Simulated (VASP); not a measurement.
# Cu (P6_3/mmc) in VASP: relaxation of cell and atoms with PBE

Aim: the relaxation of cell and atoms of Cu with PBE.

Everything below comes from runs of VASP 6.6.1. Logs are shortened: lines on timing, memory, paths and dates and some standing lists are left out, and cuts for length are marked.

## (1) The cell of the first run

The structure is hexagonal, space group P6_3/mmc (No. 194). Conventional cell: a = 2.568 Å, b = 2.568 Å, c = 4.190 Å, α = 90.00°, β = 90.00°, γ = 120.00°. Within 3.4 Å of Cu (site symmetry -6m2) lie 12 Cu at 2.57 Å.

This isn't the form of Cu at room conditions, which is fcc.

## (2) Relaxation of cell and atoms, PBE

File INCAR:

```
PREC = Accurate
ENCUT = 600
EDIFF = 1E-6
ISMEAR = 0
SIGMA = 0.1
LREAL = False
LASPH = True
NELM = 100
ALGO = Fast
ISIF = 3
LWAVE = False
LCHARG = False
GGA = PE
IBRION = 2
NSW = 80
EDIFFG = -0.01
```

File KPOINTS:

```
Automatic mesh
0
Gamma
  18 18 10
```

File POSCAR:

```
Cu
1.0
    2.5683040997      0.0000000000      0.0000000000
   -1.2841520498      2.2242165950      0.0000000000
    0.0000000000      0.0000000000      4.1898017155
Cu
2
Direct
    0.6666666667      0.3333333333      0.7500000000
    0.3333333333      0.6666666667      0.2500000000
```

Potentials or basis: VASP PAW PBE potentials, release 64 (Cu).

Command:

```console
cat potpaw_PBE.64/Cu/POTCAR > POTCAR
mpirun -np 1 vasp_std > vasp.out
```

OUTCAR:

```text
PREC = Accurate
   ENCUT = 600
   EDIFF = 1E-6
   ISMEAR = 0
   LREAL = False
   LASPH = True
   NELM = 100
   ISIF = 3
   GGA = PE
   IBRION = 2
   NSW = 80
   EDIFFG = -0.01

 ion  position               nearest neighbor table
   1  0.667  0.333  0.750-   2 2.57   2 2.57   2 2.57   2 2.57   2 2.57   2 2.57
   2  0.333  0.667  0.250-   1 2.57   1 2.57   1 2.57   1 2.57   1 2.57   1 2.57

  LATTYP: Found a hexagonal cell.
 ALAT       =     2.5683040997
 C/A-ratio  =     1.6313495415

  Lattice vectors:

 A1 = (   2.5683040997,   0.0000000000,   0.0000000000)
 A2 = (  -1.2841520498,   2.2242165950,   0.0000000000)
 A3 = (   0.0000000000,   0.0000000000,   4.1898017155)

Analysis of symmetry for initial positions (statically):
=====================================================================
 Subroutine PRICEL returns:
 Original cell was already a primitive cell.

 Routine SETGRP: Setting up the symmetry group for a
 hexagonal supercell.

 Subroutine GETGRP returns: Found 24 space group operations
 (whereof 12 operations were pure point group operations)
 out of a pool of 24 trial point group operations.

The static configuration has the point symmetry D_3d.
 The point group associated with its full space group is D_6h.

Analysis of symmetry for dynamics (positions and initial velocities):
=====================================================================
 Subroutine PRICEL returns:
 Original cell was already a primitive cell.

 Routine SETGRP: Setting up the symmetry group for a
 hexagonal supercell.

 Subroutine GETGRP returns: Found 24 space group operations
 (whereof 12 operations were pure point group operations)
 out of a pool of 24 trial point group operations.

The dynamic configuration has the point symmetry D_3d.
 The point group associated with its full space group is D_6h.

 Subroutine INISYM returns: Found 24 space group operations
 (whereof 12 operations are pure point group operations),
 and found     1 'primitive' translations

----------------------------------------------------------------------------------------

                                     Primitive cell

  volume of cell :      23.9341

  direct lattice vectors                    reciprocal lattice vectors
     2.568304100  0.000000000  0.000000000     0.389361992  0.224798251  0.000000000
    -1.284152050  2.224216595  0.000000000     0.000000000  0.449596502  0.000000000
     0.000000000  0.000000000  4.189801715     0.000000000  0.000000000  0.238674779

  length of vectors
     2.568304100  2.568304100  4.189801715     0.449596502  0.449596502  0.238674779

  position of ions in fractional coordinates (direct lattice)
     0.666666667  0.333333333  0.750000000
     0.333333333  0.666666667  0.250000000

  ion indices of the primitive-cell ions
   primitive index   ion index
                 1           1
                 2           2

----------------------------------------------------------------------------------------

 KPOINTS: Automatic mesh

Automatic generation of k-mesh.
 Grid dimensions read from file:
 generate k-points for:   18   18   10

 Generating k-lattice:

  Cartesian coordinates                     Fractional coordinates (reciprocal lattice)
     0.021631222  0.012488792  0.000000000     0.055555556  0.000000000  0.000000000
     0.000000000  0.024977583  0.000000000     0.000000000  0.055555556  0.000000000
     0.000000000  0.000000000  0.023867478     0.000000000  0.000000000  0.100000000

  Length of vectors
     0.024977583  0.024977583  0.023867478

  Shift w.r.t. Gamma in fractional coordinates (k-lattice)
     0.000000000  0.000000000  0.000000000

 Subroutine IBZKPT returns following result:
 ===========================================

 Found    222 irreducible k-points:

 Following reciprocal coordinates:
            Coordinates               Weight
  0.000000  0.000000  0.000000      1.000000
  0.055556  0.000000  0.000000      6.000000
  0.111111  0.000000  0.000000      6.000000
  0.166667  0.000000  0.000000      6.000000
  0.222222 -0.000000  0.000000      6.000000
  0.277778  0.000000  0.000000      6.000000
[... 16 lines left out ...]
  0.333333  0.111111  0.000000     12.000000
  0.388889  0.111111  0.000000     12.000000
 [... further k-points ...]
   k-points           NKPTS =    222   k-points in BZ     NKDIM =    222   number of bands    NBANDS=     15
   number of dos      NEDOS =    301   number of ions     NIONS =      2
   total plane-waves  NPLWV =  20736
   dimension x,y,z NGX =    24 NGY =   24 NGZ =   36
   dimension x,y,z NGXF=    48 NGYF=   48 NGZF=   72
   ions per type =               2
   NGX,Y,Z   is equivalent  to a cutoff of  15.54, 15.54, 14.28 a.u.
   NGXF,Y,Z  is equivalent  to a cutoff of  31.07, 31.07, 28.57 a.u.
 SYSTEM =  unknown system
   PREC   = accura    normal or accurate (medium, high low for compatibility)
   ISTART =      0    job   : 0-new  1-cont  2-samecut
   ICHARG =      2    charge: 1-file 2-atom 10-const
   ISPIN  =      1    spin polarized calculation?
   LNONCOLLINEAR =      F non collinear calculations
   LSORBIT =      F    spin-orbit coupling
   LASPH  =      T    aspherical Exc in radial PAW
   ENCUT  =  600.0 eV  44.10 Ry    6.64 a.u.   5.13  5.13  8.37*2*pi/ulx,y,z
   NELM   =    100;   NELMIN=  2; NELMDL= -5     # of ELM steps
   EDIFF  = 0.1E-05   stopping-criterion for ELM
   LREAL  =      F    real-space projection
   EDIFFG = -.1E-01   stopping-criterion for IOM
   NSW    =     80    number of steps for IOM
   IBRION =      2    ionic relax: 0-MD 1-quasi-New 2-CG
   NFREE  =      1    steps in history (QN), initial steepest desc. (CG)
   ISIF   =      3    stress and relaxation
   ISYM   =      2    0-nonsym 1-usesym 2-fastsym
   POTIM  = 0.5000    time-step for ionic-motion
   TEBEG  =    0.0;   TEEND  =   0.0 temperature during run
   PSTRESS=    0.0 pullay stress
   NELECT =      22.0000    total number of electrons
   NUPDOWN=      -1.0000    fix difference up-down
   EMIN   =  10.00;   EMAX   =-10.00  energy-range for DOS
   EFERMI =   0.00;   METHOD = LEGACY
   ISMEAR =     0;   SIGMA  =   0.10  broadening in eV -4-tet -1-fermi 0-gaus
   EFERMI_NEDOS =   21; number of points for ismear=-14 and -15
   IALGO  =     68    algorithm
   IMIX   =      4    mixing-type and parameters
     AMIX     =   0.40;   BMIX     =  1.00
     AMIX_MAG =   1.60;   BMIX_MAG =  1.00
  volume/ion in A,a.u.               =      11.97        80.76
  Fermi-wavevector in a.u.,A,eV,Ry     =   1.591757  3.007984 34.472943  2.533690
  Thomas-Fermi vector in A             =   2.690248
   LORBIT       =      0    0 simple, 1 ext, 2 COOP (PROOUT), +10 PAW based schemes
   GGA     = PE    functional components
   LHFCALC =     F    Hartree Fock is set to
   AEXX    =    0.0000 exact exchange contribution
   IVDW    =     0    specifies the selected vdW correction
   LEPSILON=     F    determine dielectric tensor
   LRPA    =     F    only Hartree local field effects (RPA)
 conjugate gradient relaxation of ions
 non-spin polarized calculation
 RMM-DIIS sequential band-by-band and
 Gauss-broadening in eV      SIGMA  =   0.10
  energy-cutoff  :      600.00
  volume of cell :       23.93
 maximum number of plane-waves:       818
 NGX is ok and might be reduce to    24
   NGX = 11   NGY = 11   NGZ = 17

--------------------------------------- Ionic step        1  -------------------------------------------

 number of electron      22.0000019 magnetization

 Free energy of the ion-electron system (eV)
  ---------------------------------------------------
  ext. energy  EPLUGINS =         0.00000000
  ---------------------------------------------------
  free energy    TOTEN  =        -7.43736947 eV

  energy without entropy =       -7.43253752  energy(sigma->0) =       -7.43495349

------------------------ aborting loop because EDIFF is reached ----------------------------------------

  FORCE on cell =-STRESS in cart. coord.  units (eV):
  Direction    XX          YY          ZZ          XY          YZ          ZX
  --------------------------------------------------------------------------------------
  -------------------------------------------------------------------------------------
  Total        0.2077856      0.2077856      0.2256883      0.0000000      0.0000000      0.0000000
  in kB       13.9094217     13.9094217     15.1078523      0.0000000      0.0000000      0.0000000
  external PRESSURE =      14.3088985 kB  Pullay stress =       0.0000000 kB
[... 89 lines left out ...]
  FREE ENERGIE OF THE ION-ELECTRON SYSTEM (eV)
  ---------------------------------------------------
  free  energy   TOTEN  =        -7.4376173584 eV

  energy  without entropy=       -7.4327308734  energy(sigma->0) =       -7.43517412

[... ionic steps 4 to 9 ...]

--------------------------------------- Ionic step       10  -------------------------------------------

 number of electron      22.0000017 magnetization

------------------------ aborting loop because EDIFF is reached ----------------------------------------
[... 67 lines left out ...]
--------------------------------------- Ionic step       12  -------------------------------------------

 number of electron      22.0000017 magnetization

 Free energy of the ion-electron system (eV)
  ---------------------------------------------------
  ext. energy  EPLUGINS =         0.00000000
  ---------------------------------------------------
  free energy    TOTEN  =        -7.43760326 eV

  energy without entropy =       -7.43269681  energy(sigma->0) =       -7.43515003

 E-fermi :   7.2911     XC(G=0): -12.6115

 val. band max:        7.2697471287   @ k =   0.2222   0.2222   0.5000
 cond. band min:       7.3099996469   @ k =   0.3333   0.1667   0.3000
 fundamental gap:      0.0402525182
 Fermi energy:         7.2911282407

 k-point     1 :       0.0000    0.0000    0.0000
  band No.  band energies     occupation
      1      -1.8582      2.00000
      2       2.3774      2.00000
      3       4.3764      2.00000
      4       4.4369      2.00000
      5       4.4369      2.00000
      6       4.6377      2.00000
      7       4.6377      2.00000
      8       4.9088      2.00000
      9       4.9088      2.00000
     10       5.6327      2.00000
     11       5.6327      2.00000
     12       6.4037      2.00000
     13      11.0085      0.00000
     14      28.5314      0.00000
[... 401 lines left out ...]
      2       3.0618      2.00000
      3       3.1864      2.00000
      4       4.0991      2.00000
      5       4.3072      2.00000
      6       4.4656      2.00000
      7       4.6725      2.00000
      8       5.6105      2.00000
      9       5.7220      2.00000
     10       5.7288      2.00000
     11       7.0744      1.99782
     12      10.1095      0.00000
     13      14.6770      0.00000
     14      15.0567      0.00000
     15      17.7690      0.00000

 [... further k-points ...]

------------------------ aborting loop because EDIFF is reached ----------------------------------------

  FORCE on cell =-STRESS in cart. coord.  units (eV):
  Direction    XX          YY          ZZ          XY          YZ          ZX
  --------------------------------------------------------------------------------------
  -------------------------------------------------------------------------------------
  Total       -0.0013105     -0.0013105      0.0030846     -0.0000000      0.0000000     -0.0000000
  in kB       -0.0871583     -0.0871583      0.2051585     -0.0000000      0.0000000     -0.0000000
  external PRESSURE =       0.0102806 kB  Pullay stress =       0.0000000 kB
[... 17 lines left out ...]
  FREE ENERGIE OF THE ION-ELECTRON SYSTEM (eV)
  ---------------------------------------------------
  free  energy   TOTEN  =        -7.4376032554 eV

  energy  without entropy=       -7.4326968105  energy(sigma->0) =       -7.43515003

 reached required accuracy - stopping structural energy minimisation
```

It took 13 min on 1 thread of AMD EPYC 7R13, shared host; peak memory 0.19 GiB.

Results:

```
Free energy                           : -7.4376 eV
Relaxed volume                        : 12.04 Å³/atom
Relaxed cell                          : a = 2.573 Å, b = 2.573 Å, c = 4.201 Å, α = 90.00°, β = 90.00°, γ = 120.00°
Space group after relaxing (to 0.1 Å) : P6_3/mmc (No. 194)
Energy gained by relaxing             : 0.1 meV/atom
Ionic steps                           : 12
Pressure after relaxing               : 0.0 GPa
Band gap on the k mesh                : zero (bands 11 and 12 overlap by 5.93 eV)
```

Step by step:
```csv
step,energy change (eV),largest force (eV/Å),pressure (GPa),volume (Å³)
1,0.0000,0.0000,1.43,23.93
2,0.0009,0.0000,-1.86,24.31
3,-0.0002,0.0000,0.30,24.07
4,-0.0002,0.0000,-0.76,24.10
5,-0.0002,0.0000,0.20,24.08
6,-0.0002,0.0000,-0.12,24.09
7,-0.0002,0.0000,0.09,24.09
8,-0.0002,0.0000,-0.12,24.09
9,-0.0002,0.0000,-0.47,24.09
10,-0.0002,0.0000,-0.30,24.09
11,-0.0002,0.0000,-0.21,24.09
12,-0.0002,0.0000,0.00,24.09
```

Final structure:
```
Cu
1.0
     2.57333    0.00000    0.00000
    -1.28666    2.22857    0.00000
     0.00000    0.00000    4.20054
Cu
2
Cartesian
  1.2867 0.7429 3.1504
  0.0000 1.4857 1.0501
```
